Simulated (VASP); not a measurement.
# Bi (R-3m) in VASP: electric field gradients with PBE+D3(BJ)

Aim: the electric field gradients of Bi with PBE+D3(BJ).

All numbers are computed with VASP 6.6.1; they aren't measurements. Logs are shortened: lines on timing, memory, paths and dates and some standing lists are left out, and cuts for length are marked.

**1. The cell of the first run**

It takes space group R-3m (No. 166, trigonal). Conventional cell: a = 4.533 Å, b = 4.533 Å, c = 11.626 Å, α = 90.00°, β = 90.00°, γ = 120.00°. Bi (site symmetry 3m) has 6 Bi at 3.10 to 3.43 Å within 4.1 Å.

**2. Electric field gradients, PBE+D3(BJ)**

File INCAR:

```
PREC = Accurate
ENCUT = 520
EDIFF = 1E-8
ISMEAR = -1
SIGMA = 0.15
LREAL = False
LASPH = True
NELM = 60
ALGO = Fast
ISIF = 2
LWAVE = False
LCHARG = False
GGA = PE
IVDW = 12
LEFG = True
NBANDS = 22
```

File KPOINTS:

```
regular mesh
0
Gamma
  12 12 12
```

File POSCAR:

```
Bi
1.0
    2.2667329768      1.3086988943      3.8753966834
   -2.2667329768      1.3086988943      3.8753966834
    0.0000000000     -2.6173977887      3.8753966834
Bi
2
Direct
    0.2378782825      0.2378782825      0.2378782825
    0.7621217175      0.7621217175      0.7621217175
```

Potentials or basis: VASP PAW PBE potentials, release 64 (Bi_d).

Command:

```
$ cat potpaw_PBE.64/Bi_d/POTCAR > POTCAR
$ mpirun -np 1 vasp_std > vasp.out
```

OUTCAR:

```text
PREC = Accurate
   ENCUT = 520
   EDIFF = 1E-8
   ISMEAR = -1
   LREAL = False
   LASPH = True
   NELM = 60
   ISIF = 2
   GGA = PE
   IVDW = 12
 IVDW          = 12

 ion  position               nearest neighbor table
   1  0.238  0.238  0.238-   2 3.10   2 3.10   2 3.10   2 3.43   2 3.43   2 3.43
   2  0.762  0.762  0.762-   1 3.10   1 3.10   1 3.10   1 3.43   1 3.43   1 3.43

  LATTYP: Found a trigonal (rhomboedric) cell.
 ALAT       =     4.6764805824
 COS(alpha) =     0.5301140596

  Lattice vectors:

 A1 = (   2.2667329768,   1.3086988943,   3.8753966834)
 A2 = (  -2.2667329768,   1.3086988943,   3.8753966834)
 A3 = (   0.0000000000,  -2.6173977887,   3.8753966834)

Analysis of symmetry for initial positions (statically):
=====================================================================
 Subroutine PRICEL returns:
 Original cell was already a primitive cell.

 Routine SETGRP: Setting up the symmetry group for a
 trigonal (rhombohedral) supercell.

 Subroutine GETGRP returns: Found 12 space group operations
 (whereof 12 operations were pure point group operations)
 out of a pool of 12 trial point group operations.

The static configuration has the point symmetry D_3d.

Analysis of symmetry for dynamics (positions and initial velocities):
=====================================================================
 Subroutine PRICEL returns:
 Original cell was already a primitive cell.

 Routine SETGRP: Setting up the symmetry group for a
 trigonal (rhombohedral) supercell.

 Subroutine GETGRP returns: Found 12 space group operations
 (whereof 12 operations were pure point group operations)
 out of a pool of 12 trial point group operations.

The dynamic configuration has the point symmetry D_3d.

 Subroutine INISYM returns: Found 12 space group operations
 (whereof 12 operations are pure point group operations),
 and found     1 'primitive' translations

----------------------------------------------------------------------------------------

                                     Primitive cell

  volume of cell :      68.9775

  direct lattice vectors                    reciprocal lattice vectors
     2.266732977  1.308698894  3.875396683     0.220581782  0.127352951  0.086012700
    -2.266732977  1.308698894  3.875396683    -0.220581782  0.127352951  0.086012700
     0.000000000 -2.617397789  3.875396683     0.000000000 -0.254705903  0.086012700

  length of vectors
     4.676480582  4.676480582  4.676480582     0.268836905  0.268836905  0.268836905

  position of ions in fractional coordinates (direct lattice)
     0.237878282  0.237878282  0.237878282
     0.762121718  0.762121718  0.762121718

  ion indices of the primitive-cell ions
   primitive index   ion index
                 1           1
                 2           2

----------------------------------------------------------------------------------------

 KPOINTS: regular mesh

Automatic generation of k-mesh.
 Grid dimensions read from file:
 generate k-points for:   12   12   12

 Generating k-lattice:

  Cartesian coordinates                     Fractional coordinates (reciprocal lattice)
     0.018381815  0.010612746  0.007167725     0.083333333  0.000000000 -0.000000000
    -0.018381815  0.010612746  0.007167725     0.000000000  0.083333333 -0.000000000
     0.000000000 -0.021225492  0.007167725     0.000000000  0.000000000  0.083333333

  Length of vectors
     0.022403075  0.022403075  0.022403075

  Shift w.r.t. Gamma in fractional coordinates (k-lattice)
     0.000000000  0.000000000  0.000000000

 Subroutine IBZKPT returns following result:
 ===========================================

 Found    189 irreducible k-points:

 Following reciprocal coordinates:
            Coordinates               Weight
  0.000000  0.000000  0.000000      1.000000
  0.083333 -0.000000  0.000000      6.000000
  0.166667  0.000000  0.000000      6.000000
  0.250000  0.000000 -0.000000      6.000000
  0.333333  0.000000 -0.000000      6.000000
  0.416667  0.000000  0.000000      6.000000
[... 16 lines left out ...]
  0.500000  0.166667 -0.000000     12.000000
 -0.416667  0.166667  0.000000     12.000000
 [... further k-points ...]
   k-points           NKPTS =    189   k-points in BZ     NKDIM =    189   number of bands    NBANDS=     22
   number of dos      NEDOS =    301   number of ions     NIONS =      2
   total plane-waves  NPLWV =  46656
   dimension x,y,z NGX =    36 NGY =   36 NGZ =   36
   dimension x,y,z NGXF=    72 NGYF=   72 NGZF=   72
   ions per type =               2
   NGX,Y,Z   is equivalent  to a cutoff of  12.80, 12.80, 12.80 a.u.
   NGXF,Y,Z  is equivalent  to a cutoff of  25.60, 25.60, 25.60 a.u.
 SYSTEM =  unknown system
   PREC   = accura    normal or accurate (medium, high low for compatibility)
   ISTART =      0    job   : 0-new  1-cont  2-samecut
   ICHARG =      2    charge: 1-file 2-atom 10-const
   ISPIN  =      1    spin polarized calculation?
   LNONCOLLINEAR =      F non collinear calculations
   LSORBIT =      F    spin-orbit coupling
   LASPH  =      T    aspherical Exc in radial PAW
   ENCUT  =  520.0 eV  38.22 Ry    6.18 a.u.   8.70  8.70  8.70*2*pi/ulx,y,z
   NELM   =     60;   NELMIN=  2; NELMDL= -5     # of ELM steps
   EDIFF  = 0.1E-07   stopping-criterion for ELM
   LREAL  =      F    real-space projection
   EDIFFG = 0.1E-06   stopping-criterion for IOM
   NSW    =      0    number of steps for IOM
   IBRION =     -1    ionic relax: 0-MD 1-quasi-New 2-CG
   NFREE  =      0    steps in history (QN), initial steepest desc. (CG)
   ISIF   =      2    stress and relaxation
   ISYM   =      2    0-nonsym 1-usesym 2-fastsym
   POTIM  = 0.5000    time-step for ionic-motion
   TEBEG  =    0.0;   TEEND  =   0.0 temperature during run
   PSTRESS=    0.0 pullay stress
   NELECT =      30.0000    total number of electrons
   NUPDOWN=      -1.0000    fix difference up-down
   EMIN   =  10.00;   EMAX   =-10.00  energy-range for DOS
   EFERMI =   0.00;   METHOD = LEGACY
   ISMEAR =    -1;   SIGMA  =   0.15  broadening in eV -4-tet -1-fermi 0-gaus
   EFERMI_NEDOS =   21; number of points for ismear=-14 and -15
   IALGO  =     68    algorithm
   IMIX   =      4    mixing-type and parameters
     AMIX     =   0.40;   BMIX     =  1.00
     AMIX_MAG =   1.60;   BMIX_MAG =  1.00
  volume/ion in A,a.u.               =      34.49       232.74
  Fermi-wavevector in a.u.,A,eV,Ry     =   1.240355  2.343931 20.932306  1.538481
  Thomas-Fermi vector in A             =   2.374799
   LORBIT       =      0    0 simple, 1 ext, 2 COOP (PROOUT), +10 PAW based schemes
   GGA     = PE    functional components
   LHFCALC =     F    Hartree Fock is set to
   AEXX    =    0.0000 exact exchange contribution
   IVDW    =    12    specifies the selected vdW correction
   LEPSILON=     F    determine dielectric tensor
   LRPA    =     F    only Hartree local field effects (RPA)
 non-spin polarized calculation
 RMM-DIIS sequential band-by-band and
  energy-cutoff  :      520.00
  volume of cell :       68.98
 maximum number of plane-waves:      1883
   NGX = 17   NGY = 17   NGZ = 17

 number of electron      29.9999999 magnetization

 Free energy of the ion-electron system (eV)
  ---------------------------------------------------
  ext. energy  EPLUGINS =         0.00000000
  ---------------------------------------------------
  free energy    TOTEN  =        -7.75802598 eV

  energy without entropy =       -7.71412394  energy(sigma->0) =       -7.73607496

 E-fermi :   6.6014     XC(G=0):  -9.6396

 val. band max:        6.5354965325   @ k =   0.4167   0.0833   0.0833
 cond. band min:       6.6406062639   @ k =   0.4167   0.0000   0.0000
 fundamental gap:      0.1051097314
 Fermi energy:         6.6013668148

 k-point     1 :       0.0000    0.0000    0.0000
  band No.  band energies     occupation
      1     -16.3936      2.00000
      2     -16.3936      2.00000
      3     -16.2403      2.00000
      4     -16.2403      2.00000
      5     -16.2324      2.00000
      6     -16.0537      2.00000
[... 14 lines left out ...]
     21      12.2244      0.00000
     22      12.8045      0.00000
[... 552 lines left out ...]
  band No.  band energies     occupation
      1     -16.3004      2.00000
      2     -16.2083      2.00000
      3     -16.1905      2.00000
      4     -16.1731      2.00000
      5     -16.1560      2.00000
      6     -16.1404      2.00000
[... 14 lines left out ...]
     21      14.5735      0.00000
     22      16.7621      0.00000

 [... further k-points ...]

------------------------ aborting loop because EDIFF is reached ----------------------------------------

 Edisp (eV)   -0.92602

 E8    (eV) :    -0.4601

  FORCE on cell =-STRESS in cart. coord.  units (eV):
  Direction    XX          YY          ZZ          XY          YZ          ZX
  --------------------------------------------------------------------------------------
  -------------------------------------------------------------------------------------
  Total      -0.02534    -0.02534    -0.02739     0.00000     0.00000     0.00000
  in kB      -0.58853    -0.58853    -0.63621     0.00000     0.00000     0.00000
  external pressure =       -0.60 kB  Pullay stress =        0.00 kB

 VOLUME and BASIS-vectors are now :
 -----------------------------------------------------------------------------
  energy-cutoff  :      520.00
  volume of cell :       68.98
      direct lattice vectors                 reciprocal lattice vectors
     2.266732977  1.308698894  3.875396683     0.220581782  0.127352951  0.086012700
    -2.266732977  1.308698894  3.875396683    -0.220581782  0.127352951  0.086012700
     0.000000000 -2.617397789  3.875396683     0.000000000 -0.254705903  0.086012700

 POSITION                                       TOTAL-FORCE (eV/Angst)
 -----------------------------------------------------------------------------------
      0.00000     -0.00000      2.76562         0.000000     -0.000000      0.006436
      0.00000     -0.00000      8.86057         0.000000      0.000000     -0.006436
 -----------------------------------------------------------------------------------
    total drift:                               -0.000000      0.000000     -0.000000

  FREE ENERGIE OF THE ION-ELECTRON SYSTEM (eV)
  ---------------------------------------------------
  free  energy   TOTEN  =        -8.6840427174 eV

  energy  without entropy=       -8.6401406795  energy(sigma->0) =       -8.66209170

 Electric field gradients (V/A^2)
---------------------------------------------------------------------
 ion       V_xx      V_yy      V_zz      V_xy      V_xz      V_yz
---------------------------------------------------------------------
   1       8.205     8.205   -16.410     0.000     0.000     0.000
   2       8.205     8.205   -16.410     0.000     0.000     0.000
---------------------------------------------------------------------

 Electric field gradients after diagonalization (V/A^2)
 (convention: |V_zz| > |V_xx| > |V_yy|)
----------------------------------------------------------------------
 ion       V_xx      V_yy      V_zz     asymmetry (V_yy - V_xx)/ V_zz
----------------------------------------------------------------------
   1       8.205     8.205   -16.410       0.000
   2       8.205     8.205   -16.410       0.000
----------------------------------------------------------------------

           NMR quadrupolar parameters

 Cq : quadrupolar parameter    Cq=e*Q*V_zz/h
 eta: asymmetry parameters     (V_yy - V_xx)/ V_zz
 Q  : nuclear electric quadrupole moment in mb (millibarn)
----------------------------------------------------------------------
 ion       Cq(MHz)       eta       Q (mb)
----------------------------------------------------------------------
   1      -0.040       0.000       1.000
   2      -0.040       0.000       1.000
----------------------------------------------------------------------
```

Run time: 4.3 min. Hardware: 1 thread of Intel Xeon Platinum 8259CL at 2.50GHz (Skylake/Cascade Lake), shared host; peak memory 0.37 GiB.

Results:

```yaml
Free_energy: -8.6840 eV
Pressure: -0.1 GPa
Largest_force: 0.006 eV/Å
Band_gap_on_the_k_mesh: zero (bands 15 and 16 overlap by 0.21 eV)
Largest_electric_field_gradient_by_atom: Bi -16.4 V/Å²
Dispersion_energy_per_atom: -0.463 eV
```

Forces in eV/Å, atoms in the order of the input:
```
Bi   0.000  0.000  0.006
Bi   0.000  0.000 -0.006
```

Levels at points of the mesh, in eV from the Fermi level:
```tsv
k point	band 11	band 12	band 13	band 14	band 15	band 16	band 17	band 18	band 19	band 20
(0.00, 0.00, 0.00)	-13.20	-7.46	-1.56	-1.29	-1.29	2.76	3.01	3.01	5.43	5.62
(0.50, 0.00, 0.00)	-11.18	-10.69	-1.14	-1.00	-0.31	-0.30	0.29	0.68	7.72	8.47
(0.50, 0.50, 0.00)	-11.32	-9.45	-4.90	-3.17	-3.03	2.45	4.98	5.30	6.91	9.65
(0.50, 0.50, 0.50)	-11.73	-10.24	-0.82	-0.55	-0.55	0.43	0.43	0.47	7.30	8.92
```

Electric field gradients, principal values (V/Å²):
```
atom  least  middle  greatest (by size)
1 Bi  8.205   8.205             -16.410
2 Bi  8.205   8.205             -16.410
```

Caveat: without QUAD_EFG the Cq values of the log hold for a quadrupole moment of 1 mb, not for the nuclei; spin-orbit coupling is left out, which moves the levels of the heavy elements.

The gap in the log of VASP goes by the Fermi energy; the results here count the filled bands.